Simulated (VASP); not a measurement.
Hf7SiO15 (a cell with a defect), 23 atoms in the cell. The cell holds a defect, 23 atoms: a = 7.192 Å, b = 7.352 Å, c = 7.330 Å, α = 58.66°, β = 60.82°, γ = 60.52°. 

```yaml
Program: VASP 6.6.1
Task: single point
Functional: LDA
Potentials_or_basis: VASP PAW LDA potentials, release 64 (Hf_pv, Si, O)
Cutoff: 520 eV
k_mesh: 1 × 1 × 1, shifted
Occupations: fermi-dirac, width 0.01 eV
Spin: no spin polarisation
Dipole_correction: no
Further_INCAR_settings: ALGO = Normal; EDIFF = 1e-06; NBANDS = 99
```

Potentials or basis: VASP PAW LDA potentials, release 64 (Hf_pv, Si, O).

Run with:

```console
$ cat potpaw_LDA.64/Hf_pv/POTCAR potpaw_LDA.64/Si/POTCAR potpaw_LDA.64/O/POTCAR > POTCAR
$ mpirun -np 1 vasp_std > vasp.out
```

Hardware: 1 thread of Intel(R) Xeon(R) Processor (Emerald Rapids) (shared host).

Problem. Estimate the wall time of this run.

Solution. Run time: 6 min on 1 thread of Intel(R) Xeon(R) Processor (Emerald Rapids), with other jobs on the host, peak memory 0.36 GiB. Counts: scf iterations 16, k points 4.
